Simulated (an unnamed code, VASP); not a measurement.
## Hf: VASP beside the unnamed code

```xyz
4
Lattice="4.9019 0.0000 0.0000 -2.4509 4.2451 0.0000 0.0000 0.0000 4.9441" Properties=species:S:1:pos:R:3 pbc="T T T"
Hf    0.0000    0.0000    1.2360
Hf    0.0000    0.0000    3.7081
Hf    0.0000    2.8301    3.7081
Hf    2.4509    1.4150    1.2360
```

Alike in both runs: functional PBEsol; k mesh 6 × 6 × 4; occupations gaussian, width 0.1 eV; no spin polarisation.

The unnamed code relaxed the structure, and its values are those at the end. VASP's run is a single point on that final structure, the one shown.

|  | VASP | unnamed code |
| --- | --- | --- |
| version | VASP 6.6.1 | unnamed code |
| potentials or method | VASP PAW PBE potentials, release 64 (Hf_pv) | scalar-relativistic, plane waves, PAW |
| plane-wave cutoff (eV) | 520 | 420 |
| valence electrons in the cell | 40 | 104 |

The unnamed code gave:

```
gap on the k mesh at the Fermi level (eV) : none
pressure (GPa)                            : -0.1
```

Estimate VASP's values.

gap on the k mesh at the Fermi level (eV): none; pressure (GPa): -0.4.

VASP's potentials were made for PBE, not for PBEsol. A gap of «none» marks a metal or a gap that the smearing closes. VASP's potentials hold 40 valence electrons a cell and the unnamed code's 104, so a difference there can come from the potentials and not from the codes.

Neither program's run includes spin-orbit coupling.
